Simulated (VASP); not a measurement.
# InAs in VASP: single point with PBEsol

Aim: the single point of InAs with PBEsol.

All numbers are computed with VASP 6.6.1; they aren't measurements. Logs are shortened: lines on timing, memory, paths and dates and some standing lists are left out, and cuts for length are marked.

### Step 1. The cell of the first run

The cell holds a slab with vacuum, 14 atoms: a = 4.305 Å, b = 6.088 Å, c = 27.914 Å, α = 90.00°, β = 90.00°, γ = 90.00°.

### Step 2. Single point, PBEsol

Input file INCAR:

```
SYSTEM = InAs
PREC = Accurate
ENCUT = 520
EDIFF = 1E-6
ISMEAR = 0
SIGMA = 0.1
LREAL = .FALSE.
LASPH = .TRUE.
NELM = 80
ALGO = Normal
ISIF = 2
LWAVE = .FALSE.
LCHARG = .FALSE.
LDIPOL = .TRUE.
IDIPOL = 3
DIPOL = 0.5 0.5 0.500
GGA = PS
NBANDS = 76
KPAR = 4
```

Input file KPOINTS:

```
regular mesh
0
G
  8 6 1
  0 0 0
```

Input file POSCAR:

```
InAs
1.0
    4.3047103135      0.0000000000      0.0000000000
    0.0000000000      6.0877797074      0.0000000000
    0.0000000000      0.0000000000     27.9141309404
In As
7 7
Direct
    0.5000000000      0.5000000000      0.2686811213
    0.0000000000      0.0000000000      0.3457874142
    0.5000000000      0.5000000000      0.4228937071
    0.0000000000      0.0000000000      0.5000000000
    0.5000000000      0.5000000000      0.5771062929
    0.0000000000      0.0000000000      0.6542125858
    0.5000000000      0.5000000000      0.7313188787
    0.0000000000      0.7500000000      0.2686811213
    0.5000000000      0.2500000000      0.3457874142
    0.0000000000      0.7500000000      0.4228937071
    0.5000000000      0.2500000000      0.5000000000
    0.0000000000      0.7500000000      0.5771062929
    0.5000000000      0.2500000000      0.6542125858
    0.0000000000      0.7500000000      0.7313188787
```

Potentials or basis: VASP PAW PBE potentials, release 64 (In_d, As).

Command:

```
> cat potpaw_PBE.64/In_d/POTCAR potpaw_PBE.64/As/POTCAR > POTCAR
> mpirun -np 4 vasp_std > vasp.out
```

OUTCAR:

```text
SYSTEM = InAs
   PREC = Accurate
   ENCUT = 520
   EDIFF = 1E-6
   ISMEAR = 0
   LREAL = .FALSE.
   LASPH = .TRUE.
   NELM = 80
   ISIF = 2
   GGA = PS

 ion  position               nearest neighbor table
   1  0.500  0.500  0.269-   9 2.64   8 2.64   8 2.64
   2  0.000  0.000  0.346-   8 2.64  10 2.64   9 2.64   9 2.64
   3  0.500  0.500  0.423-  11 2.64   9 2.64  10 2.64  10 2.64
   4  0.000  0.000  0.500-  10 2.64  12 2.64  11 2.64  11 2.64
   5  0.500  0.500  0.577-  11 2.64  13 2.64  12 2.64  12 2.64
   6  0.000  0.000  0.654-  14 2.64  12 2.64  13 2.64  13 2.64
   7  0.500  0.500  0.731-  13 2.64  14 2.64  14 2.64
   8  0.000  0.750  0.269-   2 2.64   1 2.64   1 2.64
   9  0.500  0.250  0.346-   1 2.64   3 2.64   2 2.64   2 2.64
  10  0.000  0.750  0.423-   4 2.64   2 2.64   3 2.64   3 2.64
  11  0.500  0.250  0.500-   3 2.64   5 2.64   4 2.64   4 2.64
  12  0.000  0.750  0.577-   4 2.64   6 2.64   5 2.64   5 2.64
  13  0.500  0.250  0.654-   7 2.64   5 2.64   6 2.64   6 2.64
  14  0.000  0.750  0.731-   6 2.64   7 2.64   7 2.64

  LATTYP: Found a simple orthorhombic cell.
 ALAT       =     4.3047103135
 B/A-ratio  =     1.4142135624
 C/A-ratio  =     6.4845550356

  Lattice vectors:

 A1 = (   4.3047103135,   0.0000000000,   0.0000000000)
 A2 = (   0.0000000000,   6.0877797074,   0.0000000000)
 A3 = (   0.0000000000,   0.0000000000,  27.9141309404)

Analysis of symmetry for initial positions (statically):
=====================================================================
 Subroutine PRICEL returns:
 Original cell was already a primitive cell.

 Routine SETGRP: Setting up the symmetry group for a
 simple orthorhombic supercell.

 Subroutine GETGRP returns: Found  4 space group operations
 (whereof  4 operations were pure point group operations)
 out of a pool of  8 trial point group operations.

The static configuration has the point symmetry C_2v.

Analysis of symmetry for dynamics (positions and initial velocities):
=====================================================================
 Subroutine PRICEL returns:
 Original cell was already a primitive cell.

 Routine SETGRP: Setting up the symmetry group for a
 simple orthorhombic supercell.

 Subroutine GETGRP returns: Found  4 space group operations
 (whereof  4 operations were pure point group operations)
 out of a pool of  8 trial point group operations.

The dynamic configuration has the point symmetry C_2v.

 Subroutine INISYM returns: Found  4 space group operations
 (whereof  4 operations are pure point group operations),
 and found     1 'primitive' translations

----------------------------------------------------------------------------------------

                                     Primitive cell

  volume of cell :     731.5213

  direct lattice vectors                    reciprocal lattice vectors
     4.304710314  0.000000000  0.000000000     0.232303669  0.000000000  0.000000000
     0.000000000  6.087779707  0.000000000     0.000000000  0.164263500  0.000000000
     0.000000000  0.000000000 27.914130940     0.000000000  0.000000000  0.035824150

  length of vectors
     4.304710314  6.087779707 27.914130940     0.232303669  0.164263500  0.035824150

  position of ions in fractional coordinates (direct lattice)
     0.500000000  0.500000000  0.268681121
     0.000000000  0.000000000  0.345787414
     0.500000000  0.500000000  0.422893707
     0.000000000  0.000000000  0.500000000
     0.500000000  0.500000000  0.577106293
     0.000000000  0.000000000  0.654212586
     0.500000000  0.500000000  0.731318879
     0.000000000  0.750000000  0.268681121
     0.500000000  0.250000000  0.345787414
     0.000000000  0.750000000  0.422893707
     0.500000000  0.250000000  0.500000000
     0.000000000  0.750000000  0.577106293
     0.500000000  0.250000000  0.654212586
     0.000000000  0.750000000  0.731318879

  ion indices of the primitive-cell ions
   primitive index   ion index
                 1           1
                 2           2
                 3           3
                 4           4
                 5           5
                 6           6
                 7           7
                 8           8
                 9           9
[... 21 lines left out ...]
  Length of vectors
     0.029037959  0.027377250  0.035824150

  Shift w.r.t. Gamma in fractional coordinates (k-lattice)
     0.000000000  0.000000000  0.000000000

 Subroutine IBZKPT returns following result:
 ===========================================

 Found     20 irreducible k-points:

 Following reciprocal coordinates:
            Coordinates               Weight
  0.000000  0.000000  0.000000      1.000000
  0.125000  0.000000  0.000000      2.000000
  0.250000  0.000000  0.000000      2.000000
  0.375000  0.000000  0.000000      2.000000
  0.500000  0.000000  0.000000      1.000000
  0.000000  0.166667  0.000000      2.000000
[... 12 lines left out ...]
  0.375000  0.500000  0.000000      2.000000
  0.500000  0.500000  0.000000      1.000000
   k-points           NKPTS =     20   k-points in BZ     NKDIM =     20   number of bands    NBANDS=     76
   number of dos      NEDOS =    301   number of ions     NIONS =     14
   total plane-waves  NPLWV = 322560
   dimension x,y,z NGX =    32 NGY =   48 NGZ =  210
   dimension x,y,z NGXF=    64 NGYF=   96 NGZF=  420
   ions per type =               7   7
   NGX,Y,Z   is equivalent  to a cutoff of  12.36, 13.11, 12.51 a.u.
   NGXF,Y,Z  is equivalent  to a cutoff of  24.72, 26.22, 25.01 a.u.
 SYSTEM =  InAs
   PREC   = accura    normal or accurate (medium, high low for compatibility)
   ISTART =      0    job   : 0-new  1-cont  2-samecut
   ICHARG =      2    charge: 1-file 2-atom 10-const
   ISPIN  =      1    spin polarized calculation?
   LNONCOLLINEAR =      F non collinear calculations
   LSORBIT =      F    spin-orbit coupling
   LASPH  =      T    aspherical Exc in radial PAW
   ENCUT  =  520.0 eV  38.22 Ry    6.18 a.u.   8.00 11.32 51.90*2*pi/ulx,y,z
   NELM   =     80;   NELMIN=  2; NELMDL= -5     # of ELM steps
   EDIFF  = 0.1E-05   stopping-criterion for ELM
   LREAL  =      F    real-space projection
   EDIFFG = 0.1E-04   stopping-criterion for IOM
   NSW    =      0    number of steps for IOM
   IBRION =     -1    ionic relax: 0-MD 1-quasi-New 2-CG
   NFREE  =      0    steps in history (QN), initial steepest desc. (CG)
   ISIF   =      2    stress and relaxation
   ISYM   =      2    0-nonsym 1-usesym 2-fastsym
   POTIM  = 0.5000    time-step for ionic-motion
   TEBEG  =    0.0;   TEEND  =   0.0 temperature during run
   PSTRESS=    0.0 pullay stress
   NELECT =     126.0000    total number of electrons
   NUPDOWN=      -1.0000    fix difference up-down
   EMIN   =  10.00;   EMAX   =-10.00  energy-range for DOS
   EFERMI =   0.00;   METHOD = LEGACY
   ISMEAR =     0;   SIGMA  =   0.10  broadening in eV -4-tet -1-fermi 0-gaus
   EFERMI_NEDOS =   21; number of points for ismear=-14 and -15
   IALGO  =     38    algorithm
   IMIX   =      4    mixing-type and parameters
     AMIX     =   0.40;   BMIX     =  1.00
     AMIX_MAG =   1.60;   BMIX_MAG =  1.00
  volume/ion in A,a.u.               =      52.25       352.61
  Fermi-wavevector in a.u.,A,eV,Ry     =   0.910869  1.721293 11.288519  0.829683
  Thomas-Fermi vector in A             =   2.035082
   LORBIT       =      0    0 simple, 1 ext, 2 COOP (PROOUT), +10 PAW based schemes
   GGA     = PS    functional components
   LHFCALC =     F    Hartree Fock is set to
   AEXX    =    0.0000 exact exchange contribution
   IVDW    =     0    specifies the selected vdW correction
   LEPSILON=     F    determine dielectric tensor
   LRPA    =     F    only Hartree local field effects (RPA)
 non-spin polarized calculation
 Gauss-broadening in eV      SIGMA  =   0.10
  energy-cutoff  :      520.00
  volume of cell :      731.52
 maximum number of plane-waves:     19786
   NGX = 17   NGY = 23   NGZ =103

 dipolmoment           0.000000      0.000000      0.000000 electrons x Angstroem

 number of electron     126.0000025 magnetization

 dipolmoment           0.000000      0.000000     -0.000000 electrons x Angstroem

 Free energy of the ion-electron system (eV)
  ---------------------------------------------------
  ext. energy  EPLUGINS =         0.00000000
  ---------------------------------------------------
  free energy    TOTEN  =       -56.34324712 eV

  energy without entropy =      -56.33931145  energy(sigma->0) =      -56.34127929

 E-fermi :   0.2191     XC(G=0):  -5.4744

 val. band max:        0.1159444091   @ k =   0.0000   0.1667   0.0000
 cond. band min:       0.2415672794   @ k =   0.5000   0.5000   0.0000
 fundamental gap:      0.1256228703
 Fermi energy:         0.2190824124

 k-point     1 :       0.0000    0.0000    0.0000
  band No.  band energies     occupation
      1     -14.4007      2.00000
      2     -14.3978      2.00000
      3     -14.3673      2.00000
      4     -14.3508      2.00000
      5     -14.3508      2.00000
      6     -14.3141      2.00000
[... 1549 lines left out ...]
     74       4.3297      0.00000
     75       4.3386      0.00000
 [bands above 75 left out]

------------------------ aborting loop because EDIFF is reached ----------------------------------------

 vacuum level on the upper side and lower side of the slab       (xc-potential included)        -0.145        -0.145

  FORCE on cell =-STRESS in cart. coord.  units (eV):
  Direction    XX          YY          ZZ          XY          YZ          ZX
  --------------------------------------------------------------------------------------
  -------------------------------------------------------------------------------------
  Total       -2.0667668     -2.1312979      1.4957810      0.0000000      0.0000000      0.0000000
  in kB       -4.5266310     -4.6679668      3.2760583      0.0000000      0.0000000      0.0000000
  external PRESSURE =      -1.9728465 kB  Pullay stress =       0.0000000 kB

 VOLUME and BASIS-vectors are now :
 -----------------------------------------------------------------------------
  energy-cutoff  :      520.00
  volume of cell :      731.52
      direct lattice vectors                 reciprocal lattice vectors
     4.304710314  0.000000000  0.000000000     0.232303669  0.000000000  0.000000000
     0.000000000  6.087779707  0.000000000     0.000000000  0.164263500  0.000000000
     0.000000000  0.000000000 27.914130940     0.000000000  0.000000000  0.035824150

 POSITION                                       TOTAL-FORCE (eV/Angst)
 -----------------------------------------------------------------------------------
      2.15236      3.04389      7.50000        -0.000000      0.892648      1.030819
      0.00000      0.00000      9.65236        -0.000000     -0.322056      0.167492
      2.15236      3.04389     11.80471         0.000000      0.263634      0.105460
      0.00000      0.00000     13.95707        -0.000000     -0.140947      0.000000
      2.15236      3.04389     16.10942         0.000000      0.263634     -0.105460
      0.00000      0.00000     18.26178        -0.000000     -0.322056     -0.167492
      2.15236      3.04389     20.41413        -0.000000      0.892648     -1.030819
      0.00000      4.56583      7.50000        -0.000000     -0.176069     -1.105883
      2.15236      1.52194      9.65236        -0.000000     -0.502707     -0.325465
      0.00000      4.56583     11.80471        -0.000000     -0.029860      0.068287
      2.15236      1.52194     13.95707        -0.000000     -0.110233      0.000000
      0.00000      4.56583     16.10942        -0.000000     -0.029860     -0.068287
      2.15236      1.52194     18.26178        -0.000000     -0.502707      0.325465
      0.00000      4.56583     20.41413        -0.000000     -0.176069      1.105883
 -----------------------------------------------------------------------------------
    total drift:                                0.000000     -0.000250     -0.000000

  FREE ENERGIE OF THE ION-ELECTRON SYSTEM (eV)
  ---------------------------------------------------
  free  energy   TOTEN  =       -56.3432471234 eV

  energy  without entropy=      -56.3393114484  energy(sigma->0) =      -56.34127929

 vacuum level on the upper side and lower side of the slab         4.624         4.624
```

Run time: 20 min. Hardware: 4 MPI ranks of Intel Xeon Platinum 8259CL at 2.50GHz (Skylake/Cascade Lake), shared host; peak memory 1.2 GiB.

What came out:

```
Free energy            : -56.3432 eV
Largest force          : 1.364 eV/Å
Band gap on the k mesh : 0.13 eV (least direct gap 0.25 eV)
```

Forces on the atoms (eV/Å):
```
In   0.000  0.893  1.031
In   0.000 -0.322  0.167
In   0.000  0.264  0.105
In   0.000 -0.141  0.000
In   0.000  0.264 -0.105
In   0.000 -0.322 -0.167
In   0.000  0.893 -1.031
As   0.000 -0.176 -1.106
As   0.000 -0.503 -0.325
As   0.000 -0.030  0.068
As   0.000 -0.110  0.000
As   0.000 -0.030 -0.068
As   0.000 -0.503  0.325
As   0.000 -0.176  1.106
```

Caveat: semilocal functionals underestimate gaps, and a narrow one can read as zero; the PAW data sets were made with another functional, which shifts forces and pressure a little; spin-orbit coupling is left out, which moves the levels of the heavy elements.
